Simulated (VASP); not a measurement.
# InAs in VASP: a series of runs

The runs below take InAs through single point, with LDA.

All numbers are computed with VASP 6.6.1; they aren't measurements. Logs are shortened: lines on timing, memory, paths and dates and some standing lists are left out, and cuts for length are marked.

### Step 1. The cell of the first run

It takes space group F-43m (No. 216, cubic). Conventional cell: a = 6.154 Å, b = 6.154 Å, c = 6.154 Å, α = 90.00°, β = 90.00°, γ = 90.00°. In (site symmetry -43m) has 4 As at 2.66 Å within 3.5 Å. Within 3.5 Å of As (site symmetry -43m) lie 4 In at 2.66 Å.

### Step 2. Single point, LDA

Contents of INCAR:

```
SYSTEM = InAs
  PREC = Accurate
  ENCUT = 520
  EDIFF = 1E-6
  ISMEAR = 0
  SIGMA = 0.02
  LREAL = .FALSE.
  LASPH = .TRUE.
  NELM = 80
  ALGO = Normal
  ISIF = 2
  LWAVE = .FALSE.
  LCHARG = .FALSE.
  GGA = CA
  NBANDS = 16
```

Contents of KPOINTS:

```
regular mesh
0
G
  12 12 12
  0 0 0
```

Contents of POSCAR:

```
InAs
1.0
    0.0000000000      3.0771914981      3.0771914981
    3.0771914981      0.0000000000      3.0771914981
    3.0771914981      3.0771914981      0.0000000000
In As
1 1
Direct
    0.0000000000      0.0000000000      0.0000000000
    0.7500000000      0.7500000000      0.7500000000
```

Potentials or basis: VASP PAW LDA potentials, release 64 (In_d, As).

Command:

```console
$ cat potpaw_LDA.64/In_d/POTCAR potpaw_LDA.64/As/POTCAR > POTCAR
$ mpirun -np 1 vasp_std > vasp.out
```

OUTCAR:

```text
SYSTEM = InAs
   PREC = Accurate
   ENCUT = 520
   EDIFF = 1E-6
   ISMEAR = 0
   LREAL = .FALSE.
   LASPH = .TRUE.
   NELM = 80
   ISIF = 2
   GGA = CA

 ion  position               nearest neighbor table
   1  0.000  0.000  0.000-   2 2.66   2 2.66   2 2.66   2 2.66
   2  0.750  0.750  0.750-   1 2.66   1 2.66   1 2.66   1 2.66

  LATTYP: Found a face centered cubic cell.
 ALAT       =     6.1543829962

  Lattice vectors:

 A1 = (   0.0000000000,   3.0771914981,   3.0771914981)
 A2 = (   3.0771914981,   0.0000000000,   3.0771914981)
 A3 = (   3.0771914981,   3.0771914981,   0.0000000000)

Analysis of symmetry for initial positions (statically):
=====================================================================
 Subroutine PRICEL returns:
 Original cell was already a primitive cell.

 Routine SETGRP: Setting up the symmetry group for a
 face centered cubic supercell.

 Subroutine GETGRP returns: Found 24 space group operations
 (whereof 24 operations were pure point group operations)
 out of a pool of 48 trial point group operations.

The static configuration has the point symmetry T_d .

Analysis of symmetry for dynamics (positions and initial velocities):
=====================================================================
 Subroutine PRICEL returns:
 Original cell was already a primitive cell.

 Routine SETGRP: Setting up the symmetry group for a
 face centered cubic supercell.

 Subroutine GETGRP returns: Found 24 space group operations
 (whereof 24 operations were pure point group operations)
 out of a pool of 48 trial point group operations.

The dynamic configuration has the point symmetry T_d .

 Subroutine INISYM returns: Found 24 space group operations
 (whereof 24 operations are pure point group operations),
 and found     1 'primitive' translations

----------------------------------------------------------------------------------------

                                     Primitive cell

  volume of cell :      58.2765

  direct lattice vectors                    reciprocal lattice vectors
     0.000000000  3.077191498  3.077191498    -0.162485825  0.162485825  0.162485825
     3.077191498  0.000000000  3.077191498     0.162485825 -0.162485825  0.162485825
     3.077191498  3.077191498  0.000000000     0.162485825  0.162485825 -0.162485825

  length of vectors
     4.351805951  4.351805951  4.351805951     0.281433705  0.281433705  0.281433705

  position of ions in fractional coordinates (direct lattice)
     0.000000000  0.000000000  0.000000000
     0.750000000  0.750000000  0.750000000

  ion indices of the primitive-cell ions
   primitive index   ion index
                 1           1
                 2           2

----------------------------------------------------------------------------------------

 KPOINTS: regular mesh

Automatic generation of k-mesh.
 Grid dimensions read from file:
 generate k-points for:   12   12   12

 Generating k-lattice:

  Cartesian coordinates                     Fractional coordinates (reciprocal lattice)
    -0.013540485  0.013540485  0.013540485     0.083333333  0.000000000  0.000000000
     0.013540485 -0.013540485  0.013540485     0.000000000  0.083333333  0.000000000
     0.013540485  0.013540485 -0.013540485     0.000000000  0.000000000  0.083333333

  Length of vectors
     0.023452809  0.023452809  0.023452809

  Shift w.r.t. Gamma in fractional coordinates (k-lattice)
     0.000000000  0.000000000  0.000000000

 Subroutine IBZKPT returns following result:
 ===========================================

 Found     72 irreducible k-points:

 Following reciprocal coordinates:
            Coordinates               Weight
  0.000000  0.000000  0.000000      1.000000
  0.083333  0.000000  0.000000      8.000000
  0.166667  0.000000  0.000000      8.000000
  0.250000  0.000000  0.000000      8.000000
  0.333333  0.000000  0.000000      8.000000
  0.416667  0.000000  0.000000      8.000000
[... 16 lines left out ...]
  0.500000  0.166667  0.000000     24.000000
 -0.416667  0.166667  0.000000     24.000000
 [... further k-points ...]
   k-points           NKPTS =     72   k-points in BZ     NKDIM =     72   number of bands    NBANDS=     16
   number of dos      NEDOS =    301   number of ions     NIONS =      2
   total plane-waves  NPLWV =  32768
   dimension x,y,z NGX =    32 NGY =   32 NGZ =   32
   dimension x,y,z NGXF=    64 NGYF=   64 NGZF=   64
   ions per type =               1   1
   NGX,Y,Z   is equivalent  to a cutoff of  12.22, 12.22, 12.22 a.u.
   NGXF,Y,Z  is equivalent  to a cutoff of  24.45, 24.45, 24.45 a.u.
 SYSTEM =  InAs
   PREC   = accura    normal or accurate (medium, high low for compatibility)
   ISTART =      0    job   : 0-new  1-cont  2-samecut
   ICHARG =      2    charge: 1-file 2-atom 10-const
   ISPIN  =      1    spin polarized calculation?
   LNONCOLLINEAR =      F non collinear calculations
   LSORBIT =      F    spin-orbit coupling
   LASPH  =      T    aspherical Exc in radial PAW
   ENCUT  =  520.0 eV  38.22 Ry    6.18 a.u.   8.09  8.09  8.09*2*pi/ulx,y,z
   NELM   =     80;   NELMIN=  2; NELMDL= -5     # of ELM steps
   EDIFF  = 0.1E-05   stopping-criterion for ELM
   LREAL  =      F    real-space projection
   EDIFFG = 0.1E-04   stopping-criterion for IOM
   NSW    =      0    number of steps for IOM
   IBRION =     -1    ionic relax: 0-MD 1-quasi-New 2-CG
   NFREE  =      0    steps in history (QN), initial steepest desc. (CG)
   ISIF   =      2    stress and relaxation
   ISYM   =      2    0-nonsym 1-usesym 2-fastsym
   POTIM  = 0.5000    time-step for ionic-motion
   TEBEG  =    0.0;   TEEND  =   0.0 temperature during run
   PSTRESS=    0.0 pullay stress
   NELECT =      18.0000    total number of electrons
   NUPDOWN=      -1.0000    fix difference up-down
   EMIN   =  10.00;   EMAX   =-10.00  energy-range for DOS
   EFERMI =   0.00;   METHOD = LEGACY
   ISMEAR =     0;   SIGMA  =   0.02  broadening in eV -4-tet -1-fermi 0-gaus
   EFERMI_NEDOS =   21; number of points for ismear=-14 and -15
   IALGO  =     38    algorithm
   IMIX   =      4    mixing-type and parameters
     AMIX     =   0.40;   BMIX     =  1.00
     AMIX_MAG =   1.60;   BMIX_MAG =  1.00
  volume/ion in A,a.u.               =      29.14       196.63
  Fermi-wavevector in a.u.,A,eV,Ry     =   1.106627  2.091221 16.662003  1.224623
  Thomas-Fermi vector in A             =   2.243130
   LORBIT       =      0    0 simple, 1 ext, 2 COOP (PROOUT), +10 PAW based schemes
   GGA     = CA    functional components
   LHFCALC =     F    Hartree Fock is set to
   AEXX    =    0.0000 exact exchange contribution
   IVDW    =     0    specifies the selected vdW correction
   LEPSILON=     F    determine dielectric tensor
   LRPA    =     F    only Hartree local field effects (RPA)
 non-spin polarized calculation
 Gauss-broadening in eV      SIGMA  =   0.02
  energy-cutoff  :      520.00
  volume of cell :       58.28
 maximum number of plane-waves:      1592
   NGX = 17   NGY = 17   NGZ = 17

 number of electron      18.0000005 magnetization

 Free energy of the ion-electron system (eV)
  ---------------------------------------------------
  ext. energy  EPLUGINS =         0.00000000
  ---------------------------------------------------
  free energy    TOTEN  =        -8.99465397 eV

  energy without entropy =       -8.99463612  energy(sigma->0) =       -8.99464505

 E-fermi :   3.8170     XC(G=0):  -9.1891

 val. band max:        3.8109107411   @ k =   0.0000   0.0000   0.0000
 cond. band min:       4.3857577604   @ k =   0.0833   0.0000   0.0000
 fundamental gap:      0.5748470193
 Fermi energy:         3.8170019822

 k-point     1 :       0.0000    0.0000    0.0000
  band No.  band energies     occupation
      1     -10.4423      2.00000
      2     -10.4423      2.00000
      3     -10.4423      2.00000
      4     -10.3343      2.00000
      5     -10.3343      2.00000
      6      -7.7756      2.00000
[... 8 lines left out ...]
     15      13.3883      0.00000
     16      13.3883      0.00000

 k-point     2 :       0.0833    0.0000    0.0000
  band No.  band energies     occupation
      1     -10.4500      2.00000
      2     -10.4401      2.00000
      3     -10.4401      2.00000
      4     -10.3344      2.00000
      5     -10.3344      2.00000
      6      -7.7094      2.00000
[... 8 lines left out ...]
     15      12.8034      0.00000
     16      12.8034      0.00000

 k-point     3 :       0.1667    0.0000    0.0000
  band No.  band energies     occupation
      1     -10.4702      2.00000
      2     -10.4341      2.00000
      3     -10.4341      2.00000
      4     -10.3343      2.00000
      5     -10.3343      2.00000
      6      -7.5181      2.00000
[... 8 lines left out ...]
     15      12.3089      0.00000
     16      12.3089      0.00000

 k-point     4 :       0.2500    0.0000    0.0000
  band No.  band energies     occupation
      1     -10.4965      2.00000
      2     -10.4268      2.00000
      3     -10.4268      2.00000
      4     -10.3333      2.00000
      5     -10.3333      2.00000
      6      -7.2261      2.00000
[... 8 lines left out ...]
     15      12.2610      0.00000
     16      12.2610      0.00000
[... 324 lines left out ...]
 k-point    22 :       0.4167    0.1667    0.0000
  band No.  band energies     occupation
      1     -10.5449      2.00000
      2     -10.4110      2.00000
      3     -10.4059      2.00000
      4     -10.3420      2.00000
      5     -10.3246      2.00000
      6      -6.5946      2.00000
[... 8 lines left out ...]
     15      13.6152      0.00000
     16      14.3776      0.00000

 k-point    23 :       0.5000    0.1667    0.0000
  band No.  band energies     occupation
      1     -10.5539      2.00000
      2     -10.4100      2.00000
      3     -10.4042      2.00000
      4     -10.3379      2.00000
      5     -10.3257      2.00000
      6      -6.3557      2.00000
[... 8 lines left out ...]
     15      13.8648      0.00000
     16      14.4233      0.00000

 k-point    24 :      -0.4167    0.1667    0.0000
  band No.  band energies     occupation
      1     -10.5537      2.00000
      2     -10.4104      2.00000
      3     -10.4055      2.00000
      4     -10.3338      2.00000
      5     -10.3292      2.00000
      6      -6.3189      2.00000
[... 8 lines left out ...]
     15      13.3034      0.00000
     16      13.6461      0.00000

 [... further k-points ...]

------------------------ aborting loop because EDIFF is reached ----------------------------------------

  FORCE on cell =-STRESS in cart. coord.  units (eV):
  Direction    XX          YY          ZZ          XY          YZ          ZX
  --------------------------------------------------------------------------------------
  -------------------------------------------------------------------------------------
  Total       -1.1533933     -1.1533933     -1.1533933      0.0000000     -0.0000000     -0.0000000
  in kB      -31.7098674    -31.7098674    -31.7098674      0.0000000     -0.0000000     -0.0000000
  external PRESSURE =     -31.7098674 kB  Pullay stress =       0.0000000 kB

 VOLUME and BASIS-vectors are now :
 -----------------------------------------------------------------------------
  energy-cutoff  :      520.00
  volume of cell :       58.28
      direct lattice vectors                 reciprocal lattice vectors
     0.000000000  3.077191498  3.077191498    -0.162485825  0.162485825  0.162485825
     3.077191498  0.000000000  3.077191498     0.162485825 -0.162485825  0.162485825
     3.077191498  3.077191498  0.000000000     0.162485825  0.162485825 -0.162485825

 POSITION                                       TOTAL-FORCE (eV/Angst)
 -----------------------------------------------------------------------------------
      0.00000      0.00000      0.00000         0.000000      0.000000      0.000000
      4.61579      4.61579      4.61579        -0.000000     -0.000000     -0.000000
 -----------------------------------------------------------------------------------
    total drift:                                0.000000      0.000000     -0.000000

  FREE ENERGIE OF THE ION-ELECTRON SYSTEM (eV)
  ---------------------------------------------------
  free  energy   TOTEN  =        -8.9946539726 eV

  energy  without entropy=       -8.9946361182  energy(sigma->0) =       -8.99464505
```

Wall time 16 s (1 thread of Intel Xeon 6975P-C (Granite Rapids), shared host); peak memory 0.2 GiB.

What came out:

```yaml
Free_energy: -8.9947 eV
Pressure: -3.2 GPa
Band_gap_on_the_k_mesh: zero (filled and empty bands touch)
```

Levels at points of the mesh, in eV from the Fermi level:
| k point | band 6 | band 7 | band 8 | band 9 | band 10 | band 11 | band 12 | band 13 |
| --- | --- | --- | --- | --- | --- | --- | --- | --- |
| (0.00, 0.00, 0.00) | -11.59 | -0.67 | -0.01 | -0.01 | -0.01 | 3.79 | 3.79 | 3.79 |
| (0.50, 0.00, 0.00) | -10.27 | -5.59 | -0.93 | -0.93 | 0.69 | 4.56 | 4.56 | 6.60 |
| (0.50, 0.50, 0.00) | -9.78 | -5.70 | -2.18 | -2.18 | 1.49 | 1.94 | 8.66 | 8.76 |

Caveat: spin-orbit coupling is left out, which moves the levels of the heavy elements.

### Step 3. Single point, LDA

This run uses another cell than the first one, of 27.49 Å³/atom, 0.943 times its volume.

Contents of INCAR:

```
  PREC = Accurate
  ENCUT = 520
  EDIFF = 1E-6
  ISMEAR = 0
  SIGMA = 0.02
  LREAL = False
  LASPH = True
  NELM = 80
  ALGO = Normal
  ISIF = 2
  LWAVE = False
  LCHARG = False
  GGA = CA
  NBANDS = 16
```

Contents of KPOINTS:

```
regular mesh
0
Gamma
  12 12 12
```

Contents of POSCAR:

```
InAs
1.0
    0.0000000000      3.0180000000      3.0180000000
    3.0180000000      0.0000000000      3.0180000000
    3.0180000000      3.0180000000      0.0000000000
In As
1 1
Direct
    0.0165672631      0.0165672631     -0.0165672631
    0.7500000000      0.7500000000      0.7500000000
```

Potentials or basis: VASP PAW LDA potentials, release 64 (In_d, As).

Command:

```console
$ cat potpaw_LDA.64/In_d/POTCAR potpaw_LDA.64/As/POTCAR > POTCAR
$ mpirun -np 1 vasp_std > vasp.out
```

Wall time 58 s (1 thread of Intel Xeon 6975P-C (Granite Rapids), shared host); peak memory 0.35 GiB.

It converged, with:

| Quantity | Value |
| --- | --- |
| Free energy | -8.9916 eV |
| Pressure | 0.1 GPa |
| Largest force | 0.762 eV/Å |
| Band gap on the k mesh | 0.10 eV, indirect (least direct gap 0.16 eV) |

Forces on the atoms (eV/Å):
```
In   0.000  0.000 -0.762
As   0.000  0.000  0.762
```

Stress tensor (GPa, compression positive):
```
 0.16 -2.30  0.00
-2.30  0.16  0.00
 0.00  0.00 -0.14
```

Levels at points of the mesh, in eV from the valence-band top:
```tsv
k point	band 6	band 7	band 8	band 9	band 10	band 11	band 12	band 13
(0.00, 0.00, 0.00)	-12.03	-0.45	-0.30	-0.06	0.10	3.62	3.73	3.92
(0.50, 0.00, 0.00)	-10.49	-6.13	-1.24	-0.92	0.85	4.33	4.85	6.66
(0.00, 0.00, 0.50)	-10.58	-5.77	-1.27	-0.92	0.62	4.21	4.73	6.55
(0.50, 0.50, 0.00)	-9.99	-6.00	-2.55	-2.36	1.25	1.95	8.91	8.94
(0.00, 0.50, 0.50)	-9.99	-6.04	-2.44	-2.43	1.32	1.86	8.94	9.09
```

Caveat: spin-orbit coupling is left out, which moves the levels of the heavy elements. A k mesh can miss the band edges.
